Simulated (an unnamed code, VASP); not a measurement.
**One calculation of C28O, two programs**

```
C O
1.0
     6.16633    2.13608    0.00000
    -1.23327   -6.40824    0.00000
     0.00000    0.00000   -8.46545
C O
28 1
Cartesian
  0.0404 -3.9368 -6.2221
  2.4815 -3.9803 -6.1937
  1.2610 -1.8300 -6.1385
  0.0143 0.2660 -6.4606
  3.6873 -1.8131 -6.2038
  2.4713 0.3008 -6.1711
  4.9395 0.3028 -6.1623
  -0.0372 -4.5960 -2.2969
  2.4296 -4.5955 -2.2924
  1.1962 -2.4597 -2.2906
  -0.0371 -0.3233 -2.2973
  3.6628 -2.4598 -2.2958
  2.4291 -0.3235 -2.2923
  4.8959 -0.3239 -2.2913
  0.0224 -2.5463 -6.1622
  2.4906 -2.5442 -6.1710
  1.2746 -0.4303 -6.2042
  4.9476 -2.5094 -6.4604
  3.7008 -0.4134 -6.1384
  1.2471 -4.6714 -6.1937
  4.9216 1.6933 -6.2224
  1.1959 -3.8840 -2.2922
  3.6627 -3.8835 -2.2970
  2.4297 -1.7478 -2.2916
  -0.0373 -6.0198 -2.2976
  4.8959 -1.7480 -2.2954
  3.6625 0.3884 -2.2907
  -0.0371 -1.7473 -2.2919
  4.9475 -3.2572 0.7484
```

Alike in both runs: functional PBE; k mesh 4 × 4 × 3; occupations gaussian, width 0.1 eV; no spin polarisation.

The unnamed code relaxed the structure, and its values are those at the end. VASP's run is a single point on that final structure, the one shown.

|  | VASP | unnamed code |
| --- | --- | --- |
| version | VASP 6.6.1 | unnamed code |
| potentials or method | VASP PAW PBE potentials, release 64 (C, O), cutoff 520 eV | scalar-relativistic, plane waves, PAW |
| valence electrons in the cell | 118 | 118 |

|  | VASP | unnamed code | unnamed code less VASP |
| --- | --- | --- | --- |
| gap on the k mesh at the Fermi level (eV) | 0.12 | 0.12 | +0.004 |
| least direct gap on the mesh (eV) | 0.12 | 0.12 | +0.004 |
| rms of the force components (eV/Å) | 0.047 | 0.003 | -0.0441 |

With one functional, cell and mesh, what is left measures potentials, basis and numerics.

Cost of the runs:

- unnamed code: 5.4 min of wall time on 4 threads of an Intel Xeon Platinum 8375C (Ice Lake), started by `dft run input.yaml --threads 4 --pin off --max-ram 10240MiB --backend cpu --events-out ev --progress --plain --runs-dir out`.

Each time is that of a single run on a shared host, so it is rough. The unnamed code's time covers its whole relaxation, of 18 steps. The unnamed code was a development build. These times show the scale of the cost.
